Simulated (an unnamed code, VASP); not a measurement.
# One calculation of TaV, two programs

File INCAR:

```
  ALGO = Normal
  EDIFF = 1E-6
  ENCUT = 520
  GGA = PE
  ISIF = 2
  ISMEAR = -1
  ISPIN = 2
  LASPH = True
  LCHARG = False
  LMAXMIX = 4
  LORBIT = 11
  LREAL = False
  LWAVE = False
  MAGMOM = 0 2
  NBANDS = 23
  NELM = 150
  PREC = Accurate
  SIGMA = 0.08
```

KPOINTS

```
k-points
0
Gamma
  12 12 8
```

POSCAR

```
TaV
1.0
    1.6067000000     -2.3077750000      0.0000000000
    1.6067000000      2.3077750000      0.0000000000
    0.0000000000      0.0000000000      4.3413610000
Ta V
1 1
Direct
    0.0000000000      0.0000000000      0.0000000000
    0.5000000000      0.5000000000      0.5000000000
```

Input for the unnamed code:

```yaml
crystal:
  lattice:
    - [1.6067, -2.307775, 0.0]
    - [1.6067, 2.307775, 0.0]
    - [0.0, 0.0, 4.341361]
  atoms:
    - { symbol: Ta, position: [0.0, 0.0, 0.0] }
    - { symbol: V, position: [0.5, 0.5, 0.5], spin: 2.0 }
magnetization:
  spin_polarized: true
kpoints:
  mp_grid: { grid: [12, 12, 8] }
scf:
  occupations: { method: fermi_dirac, width: 0.08 }
  lower_state_search: "off"
hamiltonian:
  xc: pbe
  pseudopotentials: { kind: paw }
output:
  forces: true
  stress: true
  eigenvalues: true
  populations: true
  dos: { projected: true, de: 0.1, e_range: [-8, 5] }
  write_density: true
  write_potential: true
  elf: true
  volumetric_format: npy
```

Alike in both runs: task single point; functional PBE; k mesh 12 × 12 × 8; occupations fermi-dirac, width 0.08 eV; collinear spin.

|  | VASP | unnamed code |
| --- | --- | --- |
| version | VASP 6.6.1 | unnamed code |
| potentials or method | VASP PAW PBE potentials, release 64 (Ta_pv, V_sv) | PAW with the unnamed code's default frozen-core files, scalar-relativistic |
| plane-wave cutoff (eV) | 520 | 420 |
| valence electrons in the cell | 24 | 26 |

```csv
,VASP,unnamed code,unnamed code less VASP
pressure (GPa),-0.2,-0.3,-0.18
"traceless stress, the component that is largest in VASP (GPa)",-0.27,-0.26,+0.008
net moment per atom (μB),0.00,0.00,0.000
```

VASP's potentials hold 24 valence electrons a cell and the unnamed code's 26, so a difference there can come from the potentials and not from the codes. The unnamed code's warnings: seeded moment not kept.

Neither program's run includes spin-orbit coupling.

Cost of the runs:

- unnamed code: 19 s of wall time on 1 thread of an Intel Xeon 6975P-C (Granite Rapids), started by `dft run input.yaml --threads 1 --pin off --max-ram 3072MiB --backend cpu --events-out ev --progress --plain --runs-dir out`.

Each time is that of a single run on a host shared with other jobs, which can slow it. A time includes anything else that the run computed. The unnamed code was a development build.
